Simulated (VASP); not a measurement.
# C in VASP: single point with PBE

Aim: the single point of C with PBE.

All numbers are computed with VASP 6.6.1; they aren't measurements. Logs are shortened: lines on timing, memory, paths and dates and some standing lists are left out, and cuts for length are marked.

## (1) The cell of the first run

The cell holds a slab with vacuum, 31 atoms: a = 9.840 Å, b = 9.840 Å, c = 14.000 Å, α = 90.00°, β = 90.00°, γ = 120.00°.

## (2) Single point, PBE

The input, INCAR:

```
ALGO     = Normal         # electronic algorithm
EDIFF    = 1E-6           # SCF threshold, eV
ENCUT    = 520            # plane-wave cutoff, eV
GGA      = PE             # functional
GGA_COMPAT= False        
ISIF     = 2              # what is computed and relaxed
ISMEAR   = -1             # smearing method
LASPH    = True           # aspherical terms in the spheres
LCHARG   = False          # write CHGCAR
LREAL    = Auto         
LWAVE    = False          # write WAVECAR
NBANDS   = 83             # bands
NELM     = 120            # most SCF steps
NELMDL   = -8           
PREC     = Accurate       # precision mode
SIGMA    = 0.026          # smearing width, eV
```

The input, KPOINTS:

```
k-points
0
Gamma
  2 2 1
```

The input, POSCAR:

```
C
1.0
    9.8400000000      0.0000000000      0.0000000000
   -4.9200000000      8.5216900000      0.0000000000
    0.0000000000      0.0000000000     14.0000000000
C
31
Direct
    0.1666670000      0.0833330000      0.5000000000
    0.0833330000      0.4166670000      0.5000000000
    0.1666670000      0.3333330000      0.5000000000
    0.0833330000      0.6666670000      0.5000000000
    0.1666670000      0.5833330000      0.5000000000
    0.0833330000      0.9166670000      0.5000000000
    0.1666670000      0.8333330000      0.5000000000
    0.3333330000      0.1666670000      0.5000000000
    0.4166670000      0.0833330000      0.5000000000
    0.3333330000      0.4166670000      0.5000000000
    0.4166670000      0.3333330000      0.5000000000
    0.3333330000      0.6666670000      0.5000000000
    0.4166670000      0.5833330000      0.5000000000
    0.3333330000      0.9166670000      0.5000000000
    0.4166670000      0.8333330000      0.5000000000
    0.5833330000      0.1666670000      0.5000000000
    0.6666670000      0.0833330000      0.5000000000
    0.5833330000      0.4166670000      0.5000000000
    0.6666670000      0.3333330000      0.5000000000
    0.5833330000      0.6666670000      0.5000000000
    0.6666670000      0.5833330000      0.5000000000
    0.5833330000      0.9166670000      0.5000000000
    0.6666670000      0.8333330000      0.5000000000
    0.8333330000      0.1666670000      0.5000000000
    0.9166670000      0.0833330000      0.5000000000
    0.8333330000      0.4166670000      0.5000000000
    0.9166670000      0.3333330000      0.5000000000
    0.8333330000      0.6666670000      0.5000000000
    0.9166670000      0.5833330000      0.5000000000
    0.8333330000      0.9166670000      0.5000000000
    0.9166670000      0.8333330000      0.5000000000
```

Potentials or basis: VASP PAW PBE potentials, release 64 (C).

Run with:

```
> cat potpaw_PBE.64/C/POTCAR > POTCAR
> mpirun -np 1 vasp_std > vasp.out
```

OUTCAR:

```text
EDIFF = 1E-6
   ENCUT = 520
   GGA = PE
   ISIF = 2
   ISMEAR = -1
   LASPH = True
   LREAL = Auto
   NELM = 120
   NELMDL = -8
   PREC = Accurate

 ion  position               nearest neighbor table
   1  0.167  0.083  0.500-   8 1.42   6 1.42
   2  0.083  0.417  0.500-  27 1.42   5 1.42   3 1.42
   3  0.167  0.333  0.500-  10 1.42   2 1.42
   4  0.083  0.667  0.500-  29 1.42   7 1.42   5 1.42
   5  0.167  0.583  0.500-  12 1.42   2 1.42   4 1.42
   6  0.083  0.917  0.500-  31 1.42   1 1.42   7 1.42
   7  0.167  0.833  0.500-  14 1.42   4 1.42   6 1.42
   8  0.333  0.167  0.500-   1 1.42  11 1.42   9 1.42
   9  0.417  0.083  0.500-  16 1.42  14 1.42   8 1.42
[... 13 lines left out ...]
  23  0.667  0.833  0.500-  30 1.42  20 1.42  22 1.42
  24  0.833  0.167  0.500-  17 1.42  27 1.42  25 1.42
  25  0.917  0.083  0.500-  30 1.42  24 1.42
  26  0.833  0.417  0.500-  19 1.42  29 1.42  27 1.42
  27  0.917  0.333  0.500-   2 1.42  24 1.42  26 1.42
  28  0.833  0.667  0.500-  21 1.42  31 1.42  29 1.42
  29  0.917  0.583  0.500-   4 1.42  26 1.42  28 1.42
  30  0.833  0.917  0.500-  23 1.42  25 1.42  31 1.42
  31  0.917  0.833  0.500-   6 1.42  28 1.42  30 1.42

  LATTYP: Found a hexagonal cell.
 ALAT       =     9.8400000000
 C/A-ratio  =     1.4227642276

  Lattice vectors:

 A1 = (   9.8400000000,   0.0000000000,   0.0000000000)
 A2 = (  -4.9200000000,   8.5216900000,   0.0000000000)
 A3 = (   0.0000000000,   0.0000000000,  14.0000000000)

Analysis of symmetry for initial positions (statically):
=====================================================================
 Subroutine PRICEL returns:
 Original cell was already a primitive cell.

 Routine SETGRP: Setting up the symmetry group for a
 hexagonal supercell.

 Subroutine GETGRP returns: Found 12 space group operations
 (whereof  4 operations were pure point group operations)
 out of a pool of 24 trial point group operations.

The static configuration has the point symmetry C_2v.
 The point group associated with its full space group is D_3h.

Analysis of symmetry for dynamics (positions and initial velocities):
=====================================================================
 Subroutine PRICEL returns:
 Original cell was already a primitive cell.

 Routine SETGRP: Setting up the symmetry group for a
 hexagonal supercell.

 Subroutine GETGRP returns: Found 12 space group operations
 (whereof  4 operations were pure point group operations)
 out of a pool of 24 trial point group operations.

The dynamic configuration has the point symmetry C_2v.
 The point group associated with its full space group is D_3h.

 Subroutine INISYM returns: Found 12 space group operations
 (whereof  4 operations are pure point group operations),
 and found     1 'primitive' translations

----------------------------------------------------------------------------------------

                                     Primitive cell

  volume of cell :    1173.9480

  direct lattice vectors                    reciprocal lattice vectors
     9.840000000  0.000000000  0.000000000     0.101626016  0.058673808  0.000000000
    -4.920000000  8.521690000  0.000000000     0.000000000  0.117347615  0.000000000
     0.000000000  0.000000000 14.000000000     0.000000000  0.000000000  0.071428571

  length of vectors
     9.840000000  9.840000023 14.000000000     0.117347616  0.117347615  0.071428571

  position of ions in fractional coordinates (direct lattice)
     0.166667000  0.083333000  0.500000000
     0.083333000  0.416667000  0.500000000
     0.166667000  0.333333000  0.500000000
     0.083333000  0.666667000  0.500000000
     0.166667000  0.583333000  0.500000000
     0.083333000  0.916667000  0.500000000
[... 23 lines left out ...]
     0.833333000  0.916667000  0.500000000
     0.916667000  0.833333000  0.500000000

  ion indices of the primitive-cell ions
   primitive index   ion index
                 1           1
                 2           2
                 3           3
                 4           4
                 5           5
                 6           6
[... 23 lines left out ...]
                30          30
                31          31

----------------------------------------------------------------------------------------

 KPOINTS: k-points

Automatic generation of k-mesh.
 Grid dimensions read from file:
 generate k-points for:    2    2    1

 Generating k-lattice:

  Cartesian coordinates                     Fractional coordinates (reciprocal lattice)
     0.050813008  0.029336904  0.000000000     0.500000000 -0.000000000  0.000000000
     0.000000000  0.058673808  0.000000000     0.000000000  0.500000000  0.000000000
     0.000000000  0.000000000  0.071428571     0.000000000  0.000000000  1.000000000

  Length of vectors
     0.058673808  0.058673808  0.071428571

  Shift w.r.t. Gamma in fractional coordinates (k-lattice)
     0.000000000  0.000000000  0.000000000

 Subroutine IBZKPT returns following result:
 ===========================================

 Found      2 irreducible k-points:

 Following reciprocal coordinates:
            Coordinates               Weight
  0.000000  0.000000  0.000000      1.000000
  0.500000 -0.000000  0.000000      3.000000
   k-points           NKPTS =      2   k-points in BZ     NKDIM =      2   number of bands    NBANDS=     83
   number of dos      NEDOS =    301   number of ions     NIONS =     31
   total plane-waves  NPLWV = 691200
   dimension x,y,z NGX =    80 NGY =   80 NGZ =  108
   dimension x,y,z NGXF=   160 NGYF=  160 NGZF=  216
   ions per type =              31
   NGX,Y,Z   is equivalent  to a cutoff of  13.52, 13.52, 12.82 a.u.
   NGXF,Y,Z  is equivalent  to a cutoff of  27.03, 27.03, 25.65 a.u.
 SYSTEM =  unknown system
   PREC   = accura    normal or accurate (medium, high low for compatibility)
   ISTART =      0    job   : 0-new  1-cont  2-samecut
   ICHARG =      2    charge: 1-file 2-atom 10-const
   ISPIN  =      1    spin polarized calculation?
   LNONCOLLINEAR =      F non collinear calculations
   LSORBIT =      F    spin-orbit coupling
   LASPH  =      T    aspherical Exc in radial PAW
   ENCUT  =  520.0 eV  38.22 Ry    6.18 a.u.  18.30 18.30 26.03*2*pi/ulx,y,z
   NELM   =    120;   NELMIN=  2; NELMDL= -8     # of ELM steps
   EDIFF  = 0.1E-05   stopping-criterion for ELM
   LREAL  =      T    real-space projection
   EDIFFG = 0.1E-04   stopping-criterion for IOM
   NSW    =      0    number of steps for IOM
   IBRION =     -1    ionic relax: 0-MD 1-quasi-New 2-CG
   NFREE  =      0    steps in history (QN), initial steepest desc. (CG)
   ISIF   =      2    stress and relaxation
   ISYM   =      2    0-nonsym 1-usesym 2-fastsym
   POTIM  = 0.5000    time-step for ionic-motion
   TEBEG  =    0.0;   TEEND  =   0.0 temperature during run
   PSTRESS=    0.0 pullay stress
   NELECT =     124.0000    total number of electrons
   NUPDOWN=      -1.0000    fix difference up-down
   EMIN   =  10.00;   EMAX   =-10.00  energy-range for DOS
   EFERMI =   0.00;   METHOD = LEGACY
   ISMEAR =    -1;   SIGMA  =   0.03  broadening in eV -4-tet -1-fermi 0-gaus
   EFERMI_NEDOS =   21; number of points for ismear=-14 and -15
   IALGO  =     38    algorithm
   IMIX   =      4    mixing-type and parameters
     AMIX     =   0.40;   BMIX     =  1.00
     AMIX_MAG =   1.60;   BMIX_MAG =  1.00
  volume/ion in A,a.u.               =      37.87       255.55
  Fermi-wavevector in a.u.,A,eV,Ry     =   0.773866  1.462395  8.148102  0.598869
  Thomas-Fermi vector in A             =   1.875801
   LORBIT       =      0    0 simple, 1 ext, 2 COOP (PROOUT), +10 PAW based schemes
   GGA     = PE    functional components
   LHFCALC =     F    Hartree Fock is set to
   AEXX    =    0.0000 exact exchange contribution
   IVDW    =     0    specifies the selected vdW correction
   LEPSILON=     F    determine dielectric tensor
   LRPA    =     F    only Hartree local field effects (RPA)
 non-spin polarized calculation
  energy-cutoff  :      520.00
  volume of cell :     1173.95
 maximum number of plane-waves:     31638
 NGX is ok and might be reduce to    80

 number of electron     123.9999983 magnetization

 Free energy of the ion-electron system (eV)
  ---------------------------------------------------
  ext. energy  EPLUGINS =         0.00000000
  ---------------------------------------------------
  free energy    TOTEN  =      -277.68790366 eV

  energy without entropy =     -277.64117622  energy(sigma->0) =     -277.66453994

 E-fermi :  -2.4873     XC(G=0):  -3.0450

 val. band max:       -2.5110421882   @ k =   0.5000  -0.0000   0.0000
 cond. band min:      -2.4635821981   @ k =   0.5000  -0.0000   0.0000
 fundamental gap:      0.0474599902
 Fermi energy:        -2.4873134374

 k-point     1 :       0.0000    0.0000    0.0000
  band No.  band energies     occupation
      1     -21.7522      2.00000
      2     -20.4345      2.00000
      3     -20.4344      2.00000
      4     -20.3515      2.00000
      5     -20.3196      2.00000
      6     -20.3196      2.00000
[... 66 lines left out ...]
     73       1.1177      0.00000
     74       2.0434      0.00000

 k-point     2 :       0.5000   -0.0000    0.0000
  band No.  band energies     occupation
      1     -21.4893      2.00000
      2     -21.2952      2.00000
      3     -20.7439      2.00000
      4     -20.4553      2.00000
      5     -19.3298      2.00000
      6     -19.2655      2.00000
[... 66 lines left out ...]
     73       1.6612      0.00000
     74       2.0853      0.00000
 [bands above 74 left out]

------------------------ aborting loop because EDIFF is reached ----------------------------------------

  FORCE on cell =-STRESS in cart. coord.  units (eV):
  Direction    XX          YY          ZZ          XY          YZ          ZX
  --------------------------------------------------------------------------------------
  -------------------------------------------------------------------------------------
  Total       -1.0887574     -1.0887574     -0.3506925      0.0000000      0.0000000     -0.0000000
  in kB       -1.4859112     -1.4859112     -0.4786171      0.0000000      0.0000000     -0.0000000
  external PRESSURE =      -1.1501465 kB  Pullay stress =       0.0000000 kB

 VOLUME and BASIS-vectors are now :
 -----------------------------------------------------------------------------
  energy-cutoff  :      520.00
  volume of cell :     1173.95
      direct lattice vectors                 reciprocal lattice vectors
     9.840000000  0.000000000  0.000000000     0.101626016  0.058673808  0.000000000
    -4.920000000  8.521690000  0.000000000     0.000000000  0.117347615  0.000000000
     0.000000000  0.000000000 14.000000000     0.000000000  0.000000000  0.071428571

 POSITION                                       TOTAL-FORCE (eV/Angst)
 -----------------------------------------------------------------------------------
      1.23000      0.71014      7.00000         1.187470     -0.685586     -0.000000
     -1.23000      3.55071      7.00000         0.521682     -2.014563      0.000000
      0.00000      2.84056      7.00000        -0.000000      1.371172     -0.000000
     -2.46000      5.68113      7.00000        -0.411114     -0.237357      0.000000
     -1.23000      4.97098      7.00000         0.461943      0.413711     -0.000000
     -3.69000      7.81155      7.00000        -1.483821      1.459071      0.000000
[... 23 lines left out ...]
      3.69000      7.81155      7.00000         1.483821      1.459071      0.000000
      4.92000      7.10141      7.00000         0.000000     -1.112950      0.000000
 -----------------------------------------------------------------------------------
    total drift:                                0.015016     -0.008116      0.000011

  FREE ENERGIE OF THE ION-ELECTRON SYSTEM (eV)
  ---------------------------------------------------
  free  energy   TOTEN  =      -277.6879036650 eV

  energy  without entropy=     -277.6411762193  energy(sigma->0) =     -277.66453994
```

It took 20 min on 1 thread of Oxide Virtual Turin-like, shared host; peak memory 1.2 GiB.

Results:

* Free energy: -277.6879 eV
* Largest force: 2.081 eV/Å
* Band gap on the k mesh: 0.05 eV

Forces on the atoms (eV/Å):
```
C    1.187 -0.686  0.000
C    0.522 -2.015  0.000
C    0.000  1.371  0.000
C   -0.411 -0.237  0.000
C    0.462  0.414  0.000
C   -1.484  1.459  0.000
C    0.589  0.193  0.000
C   -2.006  0.555  0.000
C    0.127 -0.607  0.000
C   -0.522 -2.015  0.000
C    0.964  0.556  0.000
C    0.000 -0.100  0.000
C   -0.462  0.414  0.000
C   -0.086  0.050  0.000
C    0.000  0.000  0.000
C    0.000  0.475  0.000
C   -0.127 -0.607  0.000
C   -0.415 -0.240  0.000
C    0.000 -0.145  0.000
C    0.411 -0.237  0.000
C   -0.125  0.072  0.000
C    0.086  0.050  0.000
C   -0.589  0.193  0.000
C    2.006  0.555  0.000
C   -1.187 -0.686  0.000
C    0.415 -0.240  0.000
C   -0.964  0.556  0.000
C    0.000  0.479  0.000
C    0.125  0.072  0.000
C    1.484  1.459  0.000
C    0.000 -1.113  0.000
```

Caveat: there is no dipole correction, which matters where the two faces differ.
